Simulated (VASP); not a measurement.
Input of a VASP 6.6.1 run:

File INCAR:

```
PREC = Accurate ; ENCUT = 600
EDIFF = 1E-6 ; ISMEAR = 0
SIGMA = 0.15 ; LREAL = F
LASPH = T ; NELM = 120
ALGO = Normal ; ISIF = 2
LWAVE = F ; LCHARG = T
GGA = PE ; LELF = T
LVHAR = T ; NBANDS = 13
GGA_COMPAT = F
```

File KPOINTS:

```
Automatic mesh
0
Gamma
  3 3 5
```

The input POSCAR:

```
BeH2
1.0
    3.8430213349      0.0000000000      0.0000000000
    0.0000000000      3.8430213349      0.0000000000
    0.0000000000      0.0000000000      2.2935739248
Be H
2 4
Direct
    0.0000000000      0.0000000000      0.0000000000
    0.5000000000      0.5000000000      0.5000000000
    0.3038403082      0.3038403082      0.0000000000
    0.1961596918      0.8038403082      0.5000000000
    0.6961596918      0.6961596918      0.0000000000
    0.8038403082      0.1961596918      0.5000000000
```

Potentials or basis: VASP PAW PBE potentials, release 64 (Be, H).

Launch:

```console
$ cat potpaw_PBE.64/Be/POTCAR potpaw_PBE.64/H/POTCAR > POTCAR
$ mpirun -np 1 vasp_std > vasp.out
```

Task: Estimate the band gap on the k mesh.

Result: 3.99 eV, indirect (least direct gap 4.65 eV).

Task: Estimate the pressure.

Result: 0.2 GPa.

Task: Estimate the largest force.

Result: 0.022 eV/Å.

Forces on the atoms (eV/Å):
```
Be   0.000  0.000  0.000
Be   0.000  0.000  0.000
H    0.015  0.015  0.000
H   -0.015  0.015  0.000
H   -0.015 -0.015  0.000
H    0.015 -0.015  0.000
```

Caveat: the k points lie up to 0.55 Å⁻¹ apart. Expect the measured gap to be larger: semilocal functionals such as PBE lack the derivative discontinuity.

The PBE single point behind this (6 atoms in its input) took 9.2 s (wall time) on one MPI rank of Intel Xeon 8259CL. The host was shared with other jobs.
